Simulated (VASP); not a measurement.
Wanted: the native input for a VASP 6.6.1 run.

```
Task                   : single point
Functional             : PBE
Potentials or basis    : VASP PAW PBE potentials, release 64 (Cl)
Cutoff                 : 520 eV
k mesh                 : 1 × 1 × 1
Occupations            : fermi-dirac, width 0.02 eV
Spin                   : no spin polarisation
Dipole correction      : no
Further INCAR settings : LREAL = Auto; ALGO = Normal; EDIFF = 1e-06; NBANDS = 70
```

The structure of Cl lies in POSCAR:

```
Cl
1.0
    8.4343270000      0.0000000000      0.0000000000
    0.0000000000      8.4343270000      0.0000000000
    0.0000000000      0.0000000000      8.4343270000
Cl
16
Direct
    0.4931632364      0.8406716979      0.7288429770
    0.5283409097      0.8203262691      0.4924518577
    0.0096984620      0.3713159331      0.0622100613
   -0.0028692271      0.1266253964      0.0941272493
    0.5188321487      1.0533383399      0.1526499980
    0.5065727236      0.8049130654      0.1547841339
    0.4857886112      0.4263647829      0.1483698699
    0.4980598926      0.3951708299      0.4001504803
   -0.0181045862      0.5120859080      0.4448724836
   -0.0074813319      0.7581162077      0.4694387590
    1.1088970110      0.8307242534      0.9153545979
    1.1385614999      0.5934083419      0.9217688619
    0.5413472824      0.1559934776      0.7494136758
    0.5126431546      0.3992731133      0.7554841068
    1.0090075948      0.1375450584      0.6948627911
    0.9845006009      0.1359207439      0.4486427903
```

These files were run (other wordings do the same):

INCAR

```
SYSTEM = Cl
  PREC = Accurate
  ENCUT = 520
  EDIFF = 1E-6
  ISMEAR = -1
  SIGMA = 0.02
  LREAL = Auto
  LASPH = .True.
  NELM = 80
  ALGO = Normal
  ISIF = 2
  LWAVE = .False.
  LCHARG = .True.
  GGA = PE
  LELF = .True.
  LVHAR = .True.
  NBANDS = 70
```

KPOINTS

```
Automatic mesh
0
Gamma
  1 1 1
  0 0 0
```

Potentials or basis: VASP PAW PBE potentials, release 64 (Cl).

Launch:

```console
$ cat potpaw_PBE.64/Cl/POTCAR > POTCAR
$ mpirun -np 1 vasp_gam > vasp.out
```

Results of the run:

```yaml
Pressure: -1.2 GPa
Largest_force: 0.878 eV/Å
```

Caveat: the k points lie up to 0.74 Å⁻¹ apart; the atoms stand as in a frame of molecular dynamics.

It took 110 s on 1 thread of Intel Xeon 8259CL, on a shared host, peak memory 0.51 GiB.
